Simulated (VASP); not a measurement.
**AcCl2: single point with LDA**

AcCl2:

```xyz
3
Lattice="0.0000 3.5024 3.5024 3.5024 0.0000 3.5024 3.5024 3.5024 0.0000" Properties=species:S:1:pos:R:3 pbc="T T T"
Ac    0.0000    0.0000    0.0000
Cl    1.7512    1.7512    1.7512
Cl    5.2536    5.2536    5.2536
```

```yaml
Program: VASP 6.6.1
Task: single point
Functional: LDA
Potentials_or_basis: VASP PAW LDA potentials, release 64 (Ac, Cl)
Cutoff: 520 eV
k_mesh: 8 × 8 × 8
Occupations: gaussian, width 0.05 eV
Spin: no spin polarisation
```

```json
{
  "Pressure": "-1.8 GPa",
  "Band gap on the k mesh": "zero (an odd number of electrons rules out a gap without spin polarisation)"
}
```

Levels at points of the mesh, in eV from the Fermi level:
```
           k point  band 8  band 9  band 10  band 11  band 12  band 13  band 14  band 15  band 16  band 17
(0.00, 0.00, 0.00)   -7.89   -7.89    -5.77    -5.77    -5.77    -0.43    -0.12    -0.12     3.17     3.17
(0.50, 0.00, 0.00)   -7.30   -6.98    -6.59    -6.26    -6.26     0.61     0.61     1.05     1.76     2.72
(0.50, 0.50, 0.00)   -6.86   -6.86    -6.05    -6.05    -5.67    -0.57     1.12     1.74     1.76     2.52
```

It took 35 s on 1 thread of Intel(R) Xeon(R) Platinum 8488C (Sapphire Rapids) (shared host), peak memory 0.23 GiB.

Caveat: spin-orbit coupling is left out, which moves the levels of the heavy elements; an odd number of electrons without spin polarisation forces a metal; a magnetic or distorted state may lie lower.
